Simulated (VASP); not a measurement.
Set up this calculation in VASP 6.6.1, as the native input.

| Item | Value |
| --- | --- |
| Task | single point |
| Functional | LDA |
| Potentials or basis | VASP PAW LDA potentials, release 64 (Sn_d, Te) |
| Cutoff | 500 eV |
| k mesh | 6 × 6 × 6 |
| Occupations | gaussian, width 0.01 eV |
| Spin | no spin polarisation |
| Dipole correction | no |
| Further INCAR settings | ALGO = Normal; EDIFF = 1e-06; NBANDS = 17 |

The structure of SnTe lies in POSCAR:

```
SnTe
1.0
    0.0000000000      3.6586665285      3.6586665285
    3.6586665285      0.0000000000      3.6586665285
    3.6586665285      3.6586665285      0.0000000000
Sn Te
1 1
Direct
    0.0000000000      0.0000000000      0.0000000000
    0.7500000000      0.7500000000      0.7500000000
```

The input as run:

INCAR

```
SYSTEM = SnTe
  PREC = Accurate
  ENCUT = 500
  EDIFF = 1E-6
  ISMEAR = 0
  SIGMA = 0.01
  LREAL = .FALSE.
  LASPH = .TRUE.
  NELM = 120
  ALGO = Normal
  ISIF = 2
  LWAVE = .FALSE.
  LCHARG = .TRUE.
  LELF = .TRUE.
  LVHAR = .TRUE.
  NBANDS = 17
  GGA_COMPAT = .FALSE.
```

KPOINTS

```
regular mesh
0
G
  6 6 6
  0 0 0
```

Potentials or basis: VASP PAW LDA potentials, release 64 (Sn_d, Te).

Run with:

```console
$ cat potpaw_LDA.64/Sn_d/POTCAR potpaw_LDA.64/Te/POTCAR > POTCAR
$ mpirun -np 1 vasp_std > vasp.out
```

Results of the run:

* Pressure: -2.9 GPa
* Band gap on the k mesh: 0.28 eV (least direct gap 0.76 eV)

Caveat: semilocal functionals underestimate gaps, and a narrow one can read as zero; spin-orbit coupling is left out, which moves the levels of the heavy elements.

Wall time 22 s on 1 thread of Intel Xeon 8481C (shared host), peak memory 0.2 GiB.
